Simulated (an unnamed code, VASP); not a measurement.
## Two plane-wave programs on Si2BBr

```
Si B Br
1.0
     3.84587    0.00000    0.00000
     0.00000    3.84587    0.00000
     0.00000    0.00000    5.88842
Si B Br
2 1 1
Cartesian
  1.9229 0.0000 1.6978
  0.0000 1.9229 1.6978
  0.0000 0.0000 1.2345
  1.9229 1.9229 3.8654
```

Alike in both runs: functional PBE; k mesh 10 × 10 × 6; occupations gaussian, width 0.02 eV; no spin polarisation.

The unnamed code relaxed the structure, and its values are those at the end. VASP's run is a single point on that final structure, the one shown.

|  | VASP | unnamed code |
| --- | --- | --- |
| version | VASP 6.6.1 | unnamed code |
| potentials or method | VASP PAW PBE potentials, release 64 (Si, B, Br) | scalar-relativistic, plane waves, PAW |
| plane-wave cutoff (eV) | 520 | 420 |
| valence electrons in the cell | 18 | 18 |

```tsv
	VASP	unnamed code	unnamed code less VASP
gap on the k mesh at the Fermi level (eV)	none	none	-
pressure (GPa)	0.0	0.0	+0.01
```

A gap of «none» marks a metal or a gap that the smearing closes.

Cost of the runs:

|  | unnamed code | VASP |
| --- | --- | --- |
| wall time | 55 s | not given |
| run on | 1 thread | 1 core |
| processor | Intel Xeon 6975P-C (Granite Rapids) | Intel Xeon Platinum 8559C (Emerald Rapids) |
| launch command | `dft run input.yaml --threads 1 --pin off --max-ram 2048MiB --backend cpu --events-out ev --progress --plain --runs-dir out` | `mpirun -np 1 vasp_std > vasp.out` |

Each time is that of a single run on a host shared with other jobs, which can slow it. The unnamed code's time covers its whole relaxation, of 9 steps. The unnamed code was a development build.
